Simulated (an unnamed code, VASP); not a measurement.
# Two plane-wave programs on GaN

```
CELL_PARAMETERS angstrom
0.00000 5.54418 0.00000
-4.80140 -2.77209 0.00000
0.00000 0.00000 21.50179
ATOMIC_POSITIONS crystal
Ga 0.16621 0.48858 0.67442
Ga 0.82238 0.83379 0.67442
Ga 0.51142 0.17762 0.67442
N 0.83333 0.16667 0.69370
N 0.50000 0.50000 0.69298
N 0.16667 0.83333 0.65986
```

Alike in both runs: task single point; functional PBE; dispersion D4; k mesh 9 × 9 × 1; occupations gaussian, width 0.04 eV; no spin polarisation.

|  | VASP | unnamed code |
| --- | --- | --- |
| version | VASP 6.6.1 | unnamed code |
| potentials or method | VASP PAW PBE potentials, release 64 (Ga_d, N) | scalar-relativistic, plane waves, PAW |
| plane-wave cutoff (eV) | 520 | 420 |
| valence electrons in the cell | 54 | 54 |

```tsv
	VASP	unnamed code	unnamed code less VASP
gap on the k mesh at the Fermi level (eV)	2.03	2.03	+0.001
least direct gap on the mesh (eV)	2.18	2.18	+0.004
rms of the force components (eV/Å)	0.659	0.659	+0.0001
```

Atom by atom the forces differ by 0.007 eV/Å (rms over components). The unnamed code's warnings: xc potential rough in thin density.

Time and hardware:

- unnamed code: 5.8 s of wall time on 4 threads of an Intel Xeon 6975P-C (Granite Rapids), started by `dft run input.yaml --threads 4 --pin off --max-ram 10240MiB --backend cpu --events-out ev --progress --plain --runs-dir out`.

Each run was timed once on a host shared with other jobs, which can slow it. A time includes anything else that the run computed. The unnamed code was a development build.
